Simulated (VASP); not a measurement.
# CaO (R-3m) in VASP: notebook

CaO is run at these levels: LDA; tasks: single point, relaxation of the atoms.

All numbers are computed with VASP 6.6.1; they aren't measurements. Logs are shortened: lines on timing, memory, paths and dates and some standing lists are left out, and cuts for length are marked.

## (1) The cell of the first run

Symmetry: R-3m, No. 166, trigonal system. Conventional cell: a = 3.337 Å, b = 3.337 Å, c = 8.072 Å, α = 90.00°, β = 90.00°, γ = 120.00°. Within 3.1 Å of Ca (site symmetry -3m) lie 6 O at 2.35 Å. Within 3.1 Å of O (site symmetry -3m) lie 6 Ca at 2.35 Å.

## (2) Single point, LDA

Input file INCAR:

```
PREC = Accurate
ENCUT = 600
EDIFF = 1E-6
ISMEAR = 0
SIGMA = 0.01
LREAL = F
LASPH = T
NELM = 120
ALGO = Normal
ISIF = 2
LWAVE = F
LCHARG = F
GGA = CA
NBANDS = 15
GGA_COMPAT = F
```

Input file KPOINTS:

```
Automatic mesh
0
Gamma
  9 9 9
```

Input file POSCAR:

```
CaO
1.0
   -0.0196140081      2.3399511643      2.3399511643
    2.3399511643     -0.0196140081      2.3399511643
    2.3399511643      2.3399511643     -0.0196140081
Ca O
1 1
Direct
    0.0000000000      0.0000000000      0.0000000000
    0.5000000000      0.5000000000      0.5000000000
```

Potentials or basis: VASP PAW LDA potentials, release 64 (Ca_sv, O).

The run is started by

```
cat potpaw_LDA.64/Ca_sv/POTCAR potpaw_LDA.64/O/POTCAR > POTCAR
mpirun -np 1 vasp_std > vasp.out
```

OUTCAR:

```text
PREC = Accurate
   ENCUT = 600
   EDIFF = 1E-6
   ISMEAR = 0
   LREAL = F
   LASPH = T
   NELM = 120
   ISIF = 2
   GGA = CA

 ion  position               nearest neighbor table
   1  0.000  0.000  0.000-   2 2.35   2 2.35   2 2.35   2 2.35   2 2.35   2 2.35
   2  0.500  0.500  0.500-   1 2.35   1 2.35   1 2.35   1 2.35   1 2.35   1 2.35

  LATTYP: Found a trigonal (rhomboedric) cell.
 ALAT       =     3.3092487987
 COS(alpha) =     0.4916005000

  Lattice vectors:

 A1 = (  -0.0196140081,   2.3399511643,   2.3399511643)
 A2 = (   2.3399511643,  -0.0196140081,   2.3399511643)
 A3 = (   2.3399511643,   2.3399511643,  -0.0196140081)

Analysis of symmetry for initial positions (statically):
=====================================================================
 Subroutine PRICEL returns:
 Original cell was already a primitive cell.

 Routine SETGRP: Setting up the symmetry group for a
 trigonal (rhombohedral) supercell.

 Subroutine GETGRP returns: Found 12 space group operations
 (whereof 12 operations were pure point group operations)
 out of a pool of 12 trial point group operations.

The static configuration has the point symmetry D_3d.

Analysis of symmetry for dynamics (positions and initial velocities):
=====================================================================
 Subroutine PRICEL returns:
 Original cell was already a primitive cell.

 Routine SETGRP: Setting up the symmetry group for a
 trigonal (rhombohedral) supercell.

 Subroutine GETGRP returns: Found 12 space group operations
 (whereof 12 operations were pure point group operations)
 out of a pool of 12 trial point group operations.

The dynamic configuration has the point symmetry D_3d.

 Subroutine INISYM returns: Found 12 space group operations
 (whereof 12 operations are pure point group operations),
 and found     1 'primitive' translations

----------------------------------------------------------------------------------------

                                     Primitive cell

  volume of cell :      25.9464

  direct lattice vectors                    reciprocal lattice vectors
    -0.019614008  2.339951164  2.339951164    -0.211011600  0.212795299  0.212795299
     2.339951164 -0.019614008  2.339951164     0.212795299 -0.211011600  0.212795299
     2.339951164  2.339951164 -0.019614008     0.212795299  0.212795299 -0.211011600

  length of vectors
     3.309248799  3.309248799  3.309248799     0.367545336  0.367545336  0.367545336

  position of ions in fractional coordinates (direct lattice)
     0.000000000  0.000000000  0.000000000
     0.500000000  0.500000000  0.500000000

  ion indices of the primitive-cell ions
   primitive index   ion index
                 1           1
                 2           2

----------------------------------------------------------------------------------------

 KPOINTS: Automatic mesh

Automatic generation of k-mesh.
 Grid dimensions read from file:
 generate k-points for:    9    9    9

 Generating k-lattice:

  Cartesian coordinates                     Fractional coordinates (reciprocal lattice)
    -0.023445733  0.023643922  0.023643922     0.111111111  0.000000000  0.000000000
     0.023643922 -0.023445733  0.023643922     0.000000000  0.111111111  0.000000000
     0.023643922  0.023643922 -0.023445733     0.000000000  0.000000000  0.111111111

  Length of vectors
     0.040838371  0.040838371  0.040838371

  Shift w.r.t. Gamma in fractional coordinates (k-lattice)
     0.000000000  0.000000000  0.000000000

 Subroutine IBZKPT returns following result:
 ===========================================

 Found     85 irreducible k-points:

 Following reciprocal coordinates:
            Coordinates               Weight
  0.000000  0.000000  0.000000      1.000000
  0.111111  0.000000 -0.000000      6.000000
  0.222222  0.000000  0.000000      6.000000
  0.333333  0.000000  0.000000      6.000000
  0.444444  0.000000  0.000000      6.000000
  0.111111  0.111111  0.000000      6.000000
[... 16 lines left out ...]
 -0.333333  0.333333  0.000000      6.000000
  0.444444  0.444444  0.000000      6.000000
 [... further k-points ...]
   k-points           NKPTS =     85   k-points in BZ     NKDIM =     85   number of bands    NBANDS=     15
   number of dos      NEDOS =    301   number of ions     NIONS =      2
   total plane-waves  NPLWV =  21952
   dimension x,y,z NGX =    28 NGY =   28 NGZ =   28
   dimension x,y,z NGXF=    56 NGYF=   56 NGZF=   56
   ions per type =               1   1
   NGX,Y,Z   is equivalent  to a cutoff of  14.07, 14.07, 14.07 a.u.
   NGXF,Y,Z  is equivalent  to a cutoff of  28.13, 28.13, 28.13 a.u.
 SYSTEM =  unknown system
   PREC   = accura    normal or accurate (medium, high low for compatibility)
   ISTART =      0    job   : 0-new  1-cont  2-samecut
   ICHARG =      2    charge: 1-file 2-atom 10-const
   ISPIN  =      1    spin polarized calculation?
   LNONCOLLINEAR =      F non collinear calculations
   LSORBIT =      F    spin-orbit coupling
   LASPH  =      T    aspherical Exc in radial PAW
   ENCUT  =  600.0 eV  44.10 Ry    6.64 a.u.   6.61  6.61  6.61*2*pi/ulx,y,z
   NELM   =    120;   NELMIN=  2; NELMDL= -5     # of ELM steps
   EDIFF  = 0.1E-05   stopping-criterion for ELM
   LREAL  =      F    real-space projection
   EDIFFG = 0.1E-04   stopping-criterion for IOM
   NSW    =      0    number of steps for IOM
   IBRION =     -1    ionic relax: 0-MD 1-quasi-New 2-CG
   NFREE  =      0    steps in history (QN), initial steepest desc. (CG)
   ISIF   =      2    stress and relaxation
   ISYM   =      2    0-nonsym 1-usesym 2-fastsym
   POTIM  = 0.5000    time-step for ionic-motion
   TEBEG  =    0.0;   TEEND  =   0.0 temperature during run
   PSTRESS=    0.0 pullay stress
   NELECT =      16.0000    total number of electrons
   NUPDOWN=      -1.0000    fix difference up-down
   EMIN   =  10.00;   EMAX   =-10.00  energy-range for DOS
   EFERMI =   0.00;   METHOD = LEGACY
   ISMEAR =     0;   SIGMA  =   0.01  broadening in eV -4-tet -1-fermi 0-gaus
   EFERMI_NEDOS =   21; number of points for ismear=-14 and -15
   IALGO  =     38    algorithm
   IMIX   =      4    mixing-type and parameters
     AMIX     =   0.40;   BMIX     =  1.00
     AMIX_MAG =   1.60;   BMIX_MAG =  1.00
  volume/ion in A,a.u.               =      12.97        87.55
  Fermi-wavevector in a.u.,A,eV,Ry     =   1.393443  2.633226 26.418211  1.941684
  Thomas-Fermi vector in A             =   2.517089
   LORBIT       =      0    0 simple, 1 ext, 2 COOP (PROOUT), +10 PAW based schemes
   GGA     = CA    functional components
   LHFCALC =     F    Hartree Fock is set to
   AEXX    =    0.0000 exact exchange contribution
   IVDW    =     0    specifies the selected vdW correction
   LEPSILON=     F    determine dielectric tensor
   LRPA    =     F    only Hartree local field effects (RPA)
 non-spin polarized calculation
 Gauss-broadening in eV      SIGMA  =   0.01
  energy-cutoff  :      600.00
  volume of cell :       25.95
 maximum number of plane-waves:       887
   NGX = 13   NGY = 13   NGZ = 13

 number of electron      15.9999999 magnetization

 Free energy of the ion-electron system (eV)
  ---------------------------------------------------
  ext. energy  EPLUGINS =         0.00000000
  ---------------------------------------------------
  free energy    TOTEN  =       -14.22045534 eV

  energy without entropy =      -14.22045534  energy(sigma->0) =      -14.22045534

 E-fermi :   2.6208     XC(G=0): -11.3648

 val. band max:        2.4469698985   @ k =   0.0000   0.0000   0.0000
 cond. band min:       5.8951926001   @ k =   0.4444   0.4444   0.0000
 fundamental gap:      3.4482227015
 Fermi energy:         2.6207718808

 k-point     1 :       0.0000    0.0000    0.0000
  band No.  band energies     occupation
      1     -34.3857      2.00000
      2     -15.3747      2.00000
      3     -15.3747      2.00000
      4     -15.3687      2.00000
      5     -12.9220      2.00000
      6       2.4055      2.00000
      7       2.4055      2.00000
      8       2.4470      2.00000
      9       7.5454      0.00000
     10       8.6305      0.00000
     11       8.6305      0.00000
     12       8.7776      0.00000
     13      10.3666      0.00000
     14      10.3666      0.00000
     15      17.6314      0.00000

 k-point     2 :       0.1111    0.0000   -0.0000
  band No.  band energies     occupation
      1     -34.3685      2.00000
      2     -15.6288      2.00000
      3     -15.3818      2.00000
      4     -15.3778      2.00000
      5     -12.6613      2.00000
      6       1.9444      2.00000
      7       2.2076      2.00000
      8       2.2492      2.00000
      9       8.1098      0.00000
     10       8.6156      0.00000
     11       8.8629      0.00000
     12       8.9964      0.00000
     13      10.7013      0.00000
     14      10.7021      0.00000
     15      18.1944      0.00000

 k-point     3 :       0.2222    0.0000    0.0000
  band No.  band energies     occupation
      1     -34.3248      2.00000
      2     -16.1341      2.00000
      3     -15.3997      2.00000
      4     -15.3988      2.00000
      5     -12.1393      2.00000
      6       0.9954      2.00000
      7       1.7602      2.00000
      8       1.8114      2.00000
      9       8.6678      0.00000
     10       9.3722      0.00000
     11       9.4914      0.00000
     12       9.6360      0.00000
     13      11.5371      0.00000
     14      11.5403      0.00000
     15      18.9458      0.00000
[... 343 lines left out ...]
 k-point    23 :      -0.3333    0.3333    0.0000
  band No.  band energies     occupation
      1     -34.2018      2.00000
      2     -16.3434      2.00000
      3     -15.9454      2.00000
      4     -15.5360      2.00000
      5     -11.9234      2.00000
      6       0.5497      2.00000
      7       1.2778      2.00000
      8       1.3740      2.00000
      9       8.4273      0.00000
     10      10.0583      0.00000
     11      11.4488      0.00000
     12      11.5318      0.00000
     13      13.0678      0.00000
     14      16.4900      0.00000
     15      16.8409      0.00000

 k-point    24 :       0.4444    0.4444    0.0000
  band No.  band energies     occupation
      1     -34.1963      2.00000
      2     -16.1886      2.00000
      3     -15.6723      2.00000
      4     -15.6594      2.00000
      5     -12.6223      2.00000
      6       1.0645      2.00000
      7       2.0415      2.00000
      8       2.0799      2.00000
      9       5.8952      0.00000
     10      10.8787      0.00000
     11      11.6323      0.00000
     12      12.3312      0.00000
     13      12.3386      0.00000
     14      13.9453      0.00000
     15      16.9726      0.00000

 [... further k-points ...]

------------------------ aborting loop because EDIFF is reached ----------------------------------------

  FORCE on cell =-STRESS in cart. coord.  units (eV):
  Direction    XX          YY          ZZ          XY          YZ          ZX
  --------------------------------------------------------------------------------------
  -------------------------------------------------------------------------------------
  Total        0.2523057      0.2523057      0.2523057      0.1046844      0.1046844      0.1046844
  in kB       15.5797659     15.5797659     15.5797659      6.4642159      6.4642159      6.4642159
  external PRESSURE =      15.5797659 kB  Pullay stress =       0.0000000 kB

 VOLUME and BASIS-vectors are now :
 -----------------------------------------------------------------------------
  energy-cutoff  :      600.00
  volume of cell :       25.95
      direct lattice vectors                 reciprocal lattice vectors
    -0.019614008  2.339951164  2.339951164    -0.211011600  0.212795299  0.212795299
     2.339951164 -0.019614008  2.339951164     0.212795299 -0.211011600  0.212795299
     2.339951164  2.339951164 -0.019614008     0.212795299  0.212795299 -0.211011600

 POSITION                                       TOTAL-FORCE (eV/Angst)
 -----------------------------------------------------------------------------------
      0.00000      0.00000      0.00000        -0.000000     -0.000000     -0.000000
      2.33014      2.33014      2.33014         0.000000      0.000000      0.000000
 -----------------------------------------------------------------------------------
    total drift:                                0.000000      0.000000      0.000000

  FREE ENERGIE OF THE ION-ELECTRON SYSTEM (eV)
  ---------------------------------------------------
  free  energy   TOTEN  =       -14.2204553426 eV

  energy  without entropy=      -14.2204553426  energy(sigma->0) =      -14.22045534
```

Run time: 29 s. Hardware: 1 thread of Intel Xeon 8259CL, shared host; peak memory 0.17 GiB.

Results:

```
Free energy            : -14.2205 eV
Pressure               : 1.6 GPa
Band gap on the k mesh : 3.45 eV (least direct gap 3.82 eV)
```

Stress tensor (GPa, compression positive):
```
1.56 0.65 0.65
0.65 1.56 0.65
0.65 0.65 1.56
```

## (3) Relaxation of the atoms, LDA (strained cell)

Input file INCAR:

```
PREC = Accurate
ENCUT = 520
EDIFF = 1E-7
ISMEAR = 0
SIGMA = 0.02
LREAL = F
LASPH = T
NELM = 120
ALGO = Normal
ISIF = 2
LWAVE = F
LCHARG = F
GGA = CA
IBRION = 2
NSW = 60
EDIFFG = -0.002
GGA_COMPAT = F
NELMIN = 4
```

Input file KPOINTS:

```
regular mesh
0
Gamma
  9 9 9
```

POSCAR is that of step 2.

Potentials or basis: VASP PAW LDA potentials, release 64 (Ca_sv, O).

The run is started by

```
cat potpaw_LDA.64/Ca_sv/POTCAR potpaw_LDA.64/O/POTCAR > POTCAR
mpirun -np 1 vasp_std > vasp.out
```

It took 26 s on 1 thread of Intel Xeon 8259CL, shared host; peak memory 0.16 GiB.

The run converged. Its results:

| Property | Result |
| --- | --- |
| Free energy | -14.2177 eV |
| Pressure after relaxing | 1.7 GPa |
| Band gap on the k mesh | 3.45 eV (least direct gap 3.81 eV) |

Stress tensor (GPa, compression positive):
```
1.70 0.65 0.65
0.65 1.70 0.65
0.65 0.65 1.70
```

Final structure:
```cif
data_structure
_symmetry_space_group_name_H-M 'P 1'
_symmetry_Int_Tables_number 1
_cell_length_a 3.3092
_cell_length_b 3.3092
_cell_length_c 3.3092
_cell_angle_alpha 60.554
_cell_angle_beta 60.554
_cell_angle_gamma 60.554
_cell_volume 25.95
loop_
_atom_site_label
_atom_site_type_symbol
_atom_site_fract_x
_atom_site_fract_y
_atom_site_fract_z
_atom_site_occupancy
Ca1 Ca 0.00000 0.00000 0.00000 1
O1 O 0.50000 0.50000 0.50000 1
```

Levels at points of the mesh, in eV from the valence-band top:
```tsv
k point	band 4	band 5	band 6	band 7	band 8	band 9	band 10	band 11	band 12
(0.00, 0.00, 0.00)	-17.82	-15.37	-0.04	-0.04	0.00	5.10	6.18	6.18	6.33
```

Caveat: the cell differs from its parent crystal (strained cell).
